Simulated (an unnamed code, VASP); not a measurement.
# One calculation of Mg6NO6, two programs

INCAR

```
SYSTEM = Mg6NO6
PREC = Accurate
ENCUT = 520
EDIFF = 1E-6
ISMEAR = 0
SIGMA = 0.05
LREAL = Auto
LASPH = .True.
NELM = 60
ALGO = Normal
ISIF = 2
LWAVE = .False.
LCHARG = .False.
LDIPOL = .True.
IDIPOL = 3
DIPOL = 0.5 0.5 0.308
GGA = PE
IVDW = 12
NBANDS = 72
```

File KPOINTS:

```
regular mesh
0
Gamma
  6 6 1
  0 0 0
```

The input POSCAR:

```
Mg6NO6
1.0
    5.9515779654      0.0000000000      0.0000000000
   -2.9757889827      5.1542177107      0.0000000000
    0.0000000000      0.0000000000     24.5450895495
O Mg N
12 12 2
Direct
    0.1666666667      0.3333333333      0.1629653863
    0.1666666667      0.8333333333      0.1629653863
    0.6666666667      0.3333333333      0.1629653863
    0.6666666667      0.8333333333      0.1629653863
    0.0000000000      0.0000000000      0.2619555132
    0.0000000000      0.5000000000      0.2619555132
    0.5000000000      0.0000000000      0.2619555132
    0.5000000000      0.5000000000      0.2619555132
    0.3333333333      0.1666666667      0.3629884506
    0.3333333333      0.6666666667      0.3629884506
    0.8333333333      0.1666666667      0.3629884506
    0.8333333333      0.6666666667      0.3629884506
    0.3333333333      0.1666666667      0.2124604498
    0.3333333333      0.6666666667      0.2124604498
    0.8333333333      0.1666666667      0.2124604498
    0.8333333333      0.6666666667      0.2124604498
    0.1666666667      0.3333333333      0.3075949074
    0.1666666667      0.8333333333      0.3075949074
    0.6666666667      0.3333333333      0.3075949074
    0.6666666667      0.8333333333      0.3075949074
    0.0000000000      0.0000000000      0.4092504747
    0.0000000000      0.5000000000      0.4092504747
    0.5000000000      0.0000000000      0.4092504747
    0.5000000000      0.5000000000      0.4092504747
    0.1666666667      0.3333333333      0.5477710530
    0.1666666667      0.3333333333      0.5925865343
```

Input for the unnamed code:

```yaml
crystal:
  lattice:
    - [5.9515779654, 0.0, 0.0]
    - [-2.9757889827, 5.1542177107, 0.0]
    - [0.0, 0.0, 24.5450895495]
  atoms:
    - { symbol: O, position: [0.1666666667, 0.3333333333, 0.1629653863] }
    - { symbol: O, position: [0.1666666667, 0.8333333333, 0.1629653863] }
    - { symbol: O, position: [0.6666666667, 0.3333333333, 0.1629653863] }
    - { symbol: O, position: [0.6666666667, 0.8333333333, 0.1629653863] }
    - { symbol: Mg, position: [0.3333333333, 0.1666666667, 0.2124604498] }
    - { symbol: Mg, position: [0.3333333333, 0.6666666667, 0.2124604498] }
    - { symbol: Mg, position: [0.8333333333, 0.1666666667, 0.2124604498] }
    - { symbol: Mg, position: [0.8333333333, 0.6666666667, 0.2124604498] }
    - { symbol: O, position: [0.0, 0.0, 0.2619555132] }
    - { symbol: O, position: [0.0, 0.5, 0.2619555132] }
    - { symbol: O, position: [0.5, 0.0, 0.2619555132] }
    - { symbol: O, position: [0.5, 0.5, 0.2619555132] }
    - { symbol: Mg, position: [0.1666666667, 0.3333333333, 0.3075949074] }
    - { symbol: Mg, position: [0.1666666667, 0.8333333333, 0.3075949074] }
    - { symbol: Mg, position: [0.6666666667, 0.3333333333, 0.3075949074] }
    - { symbol: Mg, position: [0.6666666667, 0.8333333333, 0.3075949074] }
    - { symbol: O, position: [0.3333333333, 0.1666666667, 0.3629884506] }
    - { symbol: O, position: [0.3333333333, 0.6666666667, 0.3629884506] }
    - { symbol: O, position: [0.8333333333, 0.1666666667, 0.3629884506] }
    - { symbol: O, position: [0.8333333333, 0.6666666667, 0.3629884506] }
    - { symbol: Mg, position: [0.0, 0.0, 0.4092504747] }
    - { symbol: Mg, position: [0.0, 0.5, 0.4092504747] }
    - { symbol: Mg, position: [0.5, 0.0, 0.4092504747] }
    - { symbol: Mg, position: [0.5, 0.5, 0.4092504747] }
    - { symbol: "N", position: [0.1666666667, 0.3333333333, 0.547771053] }
    - { symbol: "N", position: [0.1666666667, 0.3333333333, 0.5925865343] }
basis:
  ecutwfc: 420
kpoints:
  mp_grid: { grid: [6, 6, 1] }
hamiltonian:
  xc: pbe
  pseudopotentials: { kind: paw, paw: { folder: soft_1 } }
  dispersion: d3bj
scf:
  occupations: { method: gaussian, width: 0.05 }
output:
  forces: true
  eigenvalues: true
efield:
  axis: 3
  dipole_correction: true
  ramp_width: 0.04
```

Alike in both runs: task single point; functional PBE; dispersion D3(BJ); k mesh 6 × 6 × 1; occupations gaussian, width 0.05 eV; no spin polarisation.

|  | VASP | unnamed code |
| --- | --- | --- |
| version | VASP 6.6.1 | unnamed code |
| potentials or method | VASP PAW PBE potentials, release 64 (O, Mg, N) | scalar-relativistic, plane waves, PAW |
| plane-wave cutoff (eV) | 520 | 420 |
| valence electrons in the cell | 106 | 202 |

The unnamed code gave:

```
gap on the k mesh at the Fermi level (eV) : none
rms of the force components (eV/Å)        : 0.762
```

Problem. Which values does VASP return?

Solution. gap on the k mesh at the Fermi level (eV): none; rms of the force components (eV/Å): 0.831.

A gap of «none» marks a metal or a gap that the smearing closes. VASP's potentials hold 106 valence electrons a cell and the unnamed code's 202, so a difference there can come from the potentials and not from the codes. The unnamed code's warnings: vacuum below fermi.

Noted on VASP's run: the standard files for N, O and F lose accuracy on very short bonds.

Time and hardware:

- unnamed code: 183 s of wall time on 2 threads of an Arm Neoverse N1, started by `dft run input.yaml --threads 2 --pin off --max-ram 6144MiB --backend cpu --events-out ev --progress --plain --runs-dir out`.

Each run was timed once on a shared host, so it is rough. A run may also have computed things that aren't shown. The unnamed code was a development build.
